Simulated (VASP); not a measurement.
# Co (Fm-3m) in VASP: a series of runs

Runs on Co. Level: PBE. Tasks: single point.

Program: VASP 6.6.1. These are calculated values, not measurements. Logs are shortened: lines on timing, memory, paths and dates and some standing lists are left out, and cuts for length are marked.

### Step 1. The cell of the first run

Symmetry: Fm-3m, No. 225, cubic system. Conventional cell: a = 3.598 Å, b = 3.598 Å, c = 3.598 Å, α = 90.00°, β = 90.00°, γ = 90.00°. Within 3.4 Å of Co (site symmetry m-3m) lie 12 Co at 2.54 Å.

### Step 2. Single point, PBE

Contents of INCAR:

```
SYSTEM = Co
PREC = Accurate ; ENCUT = 520
EDIFF = 1E-6 ; ISMEAR = 0
SIGMA = 0.1 ; LREAL = .False.
LASPH = .True. ; NELM = 80
ALGO = Normal ; ISIF = 2
LWAVE = .False. ; LCHARG = .False.
GGA = PE ; NBANDS = 16
```

Contents of KPOINTS:

```
regular mesh
0
Gamma
  11 11 11
  0 0 0
```

Contents of POSCAR:

```
Co
1.0
    3.5979000000      1.7989500000      1.7989500000
    1.7989500000      3.5979000000      1.7989500000
    1.7989500000      1.7989500000      3.5979000000
Co
2
Direct
    0.0000000000      0.0000000000      0.0000000000
    0.5000000000      0.5000000000      0.5000000000
```

Potentials or basis: VASP PAW PBE potentials, release 64 (Co).

Launch:

```console
> cat potpaw_PBE.64/Co/POTCAR > POTCAR
> mpirun -np 1 vasp_std > vasp.out
```

OUTCAR:

```text
SYSTEM = Co
   PREC = Accurate
   ENCUT = 520
   EDIFF = 1E-6
   ISMEAR = 0
   LREAL = .False.
   LASPH = .True.
   NELM = 80
   ISIF = 2
   GGA = PE

 ion  position               nearest neighbor table
   1  0.000  0.000  0.000-   2 2.54   2 2.54   2 2.54   2 2.54   2 2.54   2 2.54
   2  0.500  0.500  0.500-   1 2.54   1 2.54   1 2.54   1 2.54   1 2.54   1 2.54

  LATTYP: Found a trigonal (rhomboedric) cell.
 ALAT       =     4.4065095728
 COS(alpha) =     0.8333333333

  Lattice vectors:

 A1 = (   3.5979000000,   1.7989500000,   1.7989500000)
 A2 = (   1.7989500000,   3.5979000000,   1.7989500000)
 A3 = (   1.7989500000,   1.7989500000,   3.5979000000)

Analysis of symmetry for initial positions (statically):
=====================================================================
 Subroutine PRICEL returns following result:

  LATTYP: Found a face centered cubic cell.
 ALAT       =     3.5979000000

  Lattice vectors:

 A1 = (   0.0000000000,  -1.7989500000,   1.7989500000)
 A2 = (  -1.7989500000,   0.0000000000,   1.7989500000)
 A3 = (  -1.7989500000,  -1.7989500000,   0.0000000000)

   2 primitive cells build up your supercell.

 Routine SETGRP: Setting up the symmetry group for a
 trigonal (rhombohedral) supercell.

 Subroutine GETGRP returns: Found 12 space group operations
 (whereof 12 operations were pure point group operations)
 out of a pool of 12 trial point group operations.

The static configuration has the point symmetry D_3d.

Analysis of symmetry for dynamics (positions and initial velocities):
=====================================================================
 Subroutine PRICEL returns following result:

  LATTYP: Found a face centered cubic cell.
 ALAT       =     3.5979000000

  Lattice vectors:

 A1 = (   0.0000000000,  -1.7989500000,   1.7989500000)
 A2 = (  -1.7989500000,   0.0000000000,   1.7989500000)
 A3 = (  -1.7989500000,  -1.7989500000,   0.0000000000)

   2 primitive cells build up your supercell.

 Routine SETGRP: Setting up the symmetry group for a
 trigonal (rhombohedral) supercell.

 Subroutine GETGRP returns: Found 12 space group operations
 (whereof 12 operations were pure point group operations)
 out of a pool of 12 trial point group operations.

The dynamic configuration has the point symmetry D_3d.

 Subroutine INISYM returns: Found 12 space group operations
 (whereof 12 operations are pure point group operations),
[... 86 lines left out ...]
   ISTART =      0    job   : 0-new  1-cont  2-samecut
   ICHARG =      2    charge: 1-file 2-atom 10-const
   ISPIN  =      1    spin polarized calculation?
   LNONCOLLINEAR =      F non collinear calculations
   LSORBIT =      F    spin-orbit coupling
   LASPH  =      T    aspherical Exc in radial PAW
   ENCUT  =  520.0 eV  38.22 Ry    6.18 a.u.   8.19  8.19  8.19*2*pi/ulx,y,z
   NELM   =     80;   NELMIN=  2; NELMDL= -5     # of ELM steps
   EDIFF  = 0.1E-05   stopping-criterion for ELM
   LREAL  =      F    real-space projection
   EDIFFG = 0.1E-04   stopping-criterion for IOM
   NSW    =      0    number of steps for IOM
   IBRION =     -1    ionic relax: 0-MD 1-quasi-New 2-CG
   NFREE  =      0    steps in history (QN), initial steepest desc. (CG)
   ISIF   =      2    stress and relaxation
   ISYM   =      2    0-nonsym 1-usesym 2-fastsym
   POTIM  = 0.5000    time-step for ionic-motion
   TEBEG  =    0.0;   TEEND  =   0.0 temperature during run
   PSTRESS=    0.0 pullay stress
   NELECT =      18.0000    total number of electrons
   NUPDOWN=      -1.0000    fix difference up-down
   EMIN   =  10.00;   EMAX   =-10.00  energy-range for DOS
   EFERMI =   0.00;   METHOD = LEGACY
   ISMEAR =     0;   SIGMA  =   0.10  broadening in eV -4-tet -1-fermi 0-gaus
   EFERMI_NEDOS =   21; number of points for ismear=-14 and -15
   IALGO  =     38    algorithm
   IMIX   =      4    mixing-type and parameters
     AMIX     =   0.40;   BMIX     =  1.00
     AMIX_MAG =   1.60;   BMIX_MAG =  1.00
  volume/ion in A,a.u.               =      11.64        78.57
  Fermi-wavevector in a.u.,A,eV,Ry     =   1.502427  2.839174 30.712233  2.257285
  Thomas-Fermi vector in A             =   2.613669
   LORBIT       =      0    0 simple, 1 ext, 2 COOP (PROOUT), +10 PAW based schemes
   GGA     = PE    functional components
   LHFCALC =     F    Hartree Fock is set to
   AEXX    =    0.0000 exact exchange contribution
   IVDW    =     0    specifies the selected vdW correction
   LEPSILON=     F    determine dielectric tensor
   LRPA    =     F    only Hartree local field effects (RPA)
 non-spin polarized calculation
 Gauss-broadening in eV      SIGMA  =   0.10
  energy-cutoff  :      520.00
  volume of cell :       23.29
 maximum number of plane-waves:       663
 NGX is ok and might be reduce to    36
   NGX = 17   NGY = 17   NGZ = 17

 number of electron      18.0000003 magnetization

 Free energy of the ion-electron system (eV)
  ---------------------------------------------------
  ext. energy  EPLUGINS =         0.00000000
  ---------------------------------------------------
  free energy    TOTEN  =       -13.45812763 eV

  energy without entropy =      -13.42911288  energy(sigma->0) =      -13.44362026

 E-fermi :   9.0789     XC(G=0): -13.0108

 val. band max:        9.0772438307   @ k =  -0.4545   0.4545   0.1818
 cond. band min:       9.0790288782   @ k =  -0.3636  -0.3636   0.2727
 fundamental gap:      0.0017850476
 Fermi energy:         9.0789247955

 k-point     1 :       0.0000    0.0000    0.0000
  band No.  band energies     occupation
      1       0.7746      2.00000
      2       4.9087      2.00000
      3       7.4249      2.00000
      4       7.4249      2.00000
      5       7.4717      2.00000
      6       7.4732      2.00000
[... 433 lines left out ...]
      3       6.4105      2.00000
      4       6.8274      2.00000
      5       6.9267      2.00000
      6       7.5269      2.00000
[... 8 lines left out ...]
     15      22.4530      0.00000
     16      24.2797      0.00000

 [... further k-points ...]
[... 5 lines left out ...]
  --------------------------------------------------------------------------------------
  -------------------------------------------------------------------------------------
  Total       -3.3946425     -3.3946425     -3.3946425     -0.0157205     -0.0157205     -0.0157205
  in kB     -233.5540272   -233.5540272   -233.5540272     -1.0815840     -1.0815840     -1.0815840
  external PRESSURE =    -233.5540272 kB  Pullay stress =       0.0000000 kB

 VOLUME and BASIS-vectors are now :
 -----------------------------------------------------------------------------
  energy-cutoff  :      520.00
  volume of cell :       23.29
      direct lattice vectors                 reciprocal lattice vectors
     3.597900000  1.798950000  1.798950000     0.416909864 -0.138969955 -0.138969955
     1.798950000  3.597900000  1.798950000    -0.138969955  0.416909864 -0.138969955
     1.798950000  1.798950000  3.597900000    -0.138969955 -0.138969955  0.416909864

 POSITION                                       TOTAL-FORCE (eV/Angst)
 -----------------------------------------------------------------------------------
      0.00000      0.00000      0.00000        -0.000000     -0.000000     -0.000000
      3.59790      3.59790      3.59790         0.000000      0.000000      0.000000
 -----------------------------------------------------------------------------------
    total drift:                                0.000000      0.000000      0.000000

  FREE ENERGIE OF THE ION-ELECTRON SYSTEM (eV)
  ---------------------------------------------------
  free  energy   TOTEN  =       -13.4581276256 eV

  energy  without entropy=      -13.4291128848  energy(sigma->0) =      -13.44362026
```

stdout:

```text
POSCAR found type information on POSCAR Co
 POSCAR found :  1 types and       2 ions
 scaLAPACK will be used
 LDA part: xc-table for (Slater+PW92), standard interpolation
 POSCAR, INCAR and KPOINTS ok, starting setup
 FFT: planning ... GRIDC
 FFT: planning ... GRID_SOFT
 FFT: planning ... GRID
 WAVECAR not read
 entering main loop
```

It took 89 s on 1 thread of Intel Xeon Platinum 8488C (Sapphire Rapids), shared host; peak memory 0.23 GiB.

What came out:

```yaml
Free_energy: -13.4581 eV
Pressure: -23.4 GPa
Band_gap_on_the_k_mesh: zero (band 9 reaches 9.48 eV, above the bottom of band 10 at 8.47 eV)
```

Levels at points of the mesh, in eV from the Fermi level:
```csv
k point,band 5,band 6,band 7,band 8,band 9,band 10,band 11,band 12,band 13,band 14
"(0.00, 0.00, 0.00)",-1.61,-1.61,-1.61,-0.48,-0.48,0.03,0.28,0.28,6.25,21.19
```

Caveat: the run has no spin polarisation.

### Step 3. Single point, PBE, collinear spin

Contents of INCAR:

```
SYSTEM = Co
PREC = Accurate
ENCUT = 520
EDIFF = 1E-6
ISMEAR = 0
SIGMA = 0.1
LREAL = .False.
LASPH = .True.
NELM = 150
ALGO = Normal
ISIF = 2
LWAVE = .False.
LCHARG = .True.
ISPIN = 2
MAGMOM = 0 3
LORBIT = 11
LMAXMIX = 4
GGA = PE
LELF = .True.
LVHAR = .True.
NBANDS = 20
```

KPOINTS is that of step 2.

POSCAR is that of step 2.

Potentials or basis: VASP PAW PBE potentials, release 64 (Co).

Launch:

```console
> cat potpaw_PBE.64/Co/POTCAR > POTCAR
> mpirun -np 1 vasp_std > vasp.out
```

Run time: 16 min. Hardware: 1 thread of Intel Xeon 8259CL, shared host; peak memory 0.31 GiB.

Results (log left out):

```
Free energy                                           : -13.9759 eV
Pressure                                              : -12.7 GPa
Net moment                                            : 3.31 μB per cell
Site moments                                          : Co +1.68 μB
Valence electrons inside the program's atomic spheres : Co 8.14
```

Levels at points of the mesh, in eV from the Fermi level:
Spin up:
```csv
k point,band 7,band 8,band 9,band 10,band 11,band 12,band 13,band 14,band 15,band 16
"(0.00, 0.00, 0.00)",-2.64,-1.73,-1.73,-0.92,-0.92,-0.26,5.51,21.01,22.42,23.61
```
Spin down:
```
           k point  band 4  band 5  band 6  band 7  band 8  band 9  band 10  band 11
(0.00, 0.00, 0.00)   -1.06   -1.05   -1.05   -1.05   -0.33    0.28     0.28     1.01
```

### Step 4. Single point, PBE, collinear spin, ferromagnetic start

Contents of INCAR:

```
SYSTEM = Co
PREC     = Accurate       ! precision mode
ENCUT    = 520            ! plane-wave cutoff, eV
EDIFF    = 1E-7           ! SCF threshold, eV
ISMEAR   = 0              ! smearing method
SIGMA    = 0.1            ! smearing width, eV
LREAL    = .False.        ! projectors in reciprocal space
LASPH    = .True.         ! aspherical terms in the spheres
NELM     = 150            ! most SCF steps
ALGO     = Normal         ! electronic algorithm
ISIF     = 2              ! what is computed and relaxed
LWAVE    = .False.        ! write WAVECAR
LCHARG   = .True.         ! write CHGCAR
ISPIN    = 2              ! spin polarisation
MAGMOM   = 3 3            ! initial moments
LORBIT   = 11             ! projections on sites
LMAXMIX  = 4              ! l up to which the mixer works
GGA      = PE             ! functional
LELF     = .True.         ! ELF
LVHAR    = .True.       
NBANDS   = 20             ! bands
```

Contents of KPOINTS:

```
Automatic mesh
0
Gamma
  11 11 11
  0 0 0
```

POSCAR is that of step 3.

Launch:

```console
> cat potpaw_PBE.64/Co/POTCAR > POTCAR
> mpirun -np 1 vasp_std > vasp.out
```

Wall time 2.2 min (1 thread of Intel Xeon 6975P-C (Granite Rapids), shared host); peak memory 0.31 GiB.

It converged, with:

- Free energy: -13.9759 eV
- Pressure: -12.7 GPa
- Net moment: 3.31 μB per cell
- Site moments: Co +1.68 μB
- Valence electrons inside the program's atomic spheres: Co 8.14

Levels at points of the mesh, in eV from the Fermi level:
Spin up:
```
           k point  band 9  band 10  band 11  band 12  band 13  band 14
(0.00, 0.00, 0.00)   -1.73    -0.92    -0.92    -0.26     5.51    21.01
```
Spin down:
| k point | band 5 | band 6 | band 7 | band 8 | band 9 | band 10 |
| --- | --- | --- | --- | --- | --- | --- |
| (0.00, 0.00, 0.00) | -1.05 | -1.05 | -1.05 | -0.33 | 0.28 | 0.28 |

### Step 5. The runs side by side

```tsv
spin	gap on the mesh (eV)	pressure (GPa)	moment (μB)
off	none	-23.4	-
collinear	none	-12.7	3.31
collinear, ferromagnetic start	none	-12.7	3.31
```

Alike in all rows: task single point; level PBE; potentials or basis VASP PAW PBE potentials, release 64 (Co); cell as given; k mesh 11 × 11 × 11; cutoff (eV) 520; smearing gaussian 0.1 eV.

Every run on the cell as given and a fine mesh finds a metal.

Total energies depend on the potentials used, so only differences within one code and one set of settings carry meaning.
